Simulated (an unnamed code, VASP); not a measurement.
# Ga3Se in VASP and in the unnamed code

```
Ga Se
1.0
     6.00416    0.00000    0.00000
    -3.00208    5.19975    0.00000
     0.00000    0.00000    5.72041
Ga Se
6 2
Direct
  0.68996 0.68996 0.68472
  0.31004 0.31004 0.31528
  0.00000 0.31004 0.68472
  0.31004 0.00000 0.68472
  0.68996 0.00000 0.31528
  0.00000 0.68996 0.31528
  0.66667 0.33333 0.00000
  0.33333 0.66667 0.00000
```

Change from the starting cell: species swapped into the TiCl3 type (P-31m, No. 162).

Alike in both runs: functional PBE; k mesh 6 × 6 × 8; occupations gaussian, width 0.1 eV; no spin polarisation.

The unnamed code relaxed the structure, and its values are those at the end. VASP's run is a single point on that final structure, the one shown.

|  | VASP | unnamed code |
| --- | --- | --- |
| version | VASP 6.6.1 | unnamed code |
| potentials or method | VASP PAW PBE potentials, release 64 (Ga_d, Se) | scalar-relativistic, plane waves, PAW |
| plane-wave cutoff (eV) | 520 | 420 |
| valence electrons in the cell | 90 | 110 |

```tsv
	VASP	unnamed code	unnamed code less VASP
gap on the k mesh at the Fermi level (eV)	none	none	-
pressure (GPa)	0.1	0.0	-0.10
```

A gap of «none» marks a metal or a gap that the smearing closes. With one functional, cell and mesh, what is left measures potentials, basis and numerics. VASP's potentials hold 90 valence electrons a cell and the unnamed code's 110, so a difference there can come from the potentials and not from the codes.

Time and hardware:

|  | VASP | unnamed code |
| --- | --- | --- |
| wall time | not given | 108 s |
| run on | 1 core | 1 thread |
| processor | Intel Xeon Platinum 8488C (Sapphire Rapids) | Intel Xeon 6975P-C (Granite Rapids) |
| launch command | `mpirun -np 1 vasp_std > vasp.out` | `dft run input.yaml --threads 1 --pin off --max-ram 2560MiB --backend cpu --events-out ev --progress --plain --runs-dir out` |

Each run was timed once on a host shared with other jobs, which can slow it. The unnamed code's time covers its whole relaxation, of 6 steps. The unnamed code was a development build. These times show the scale of the cost.
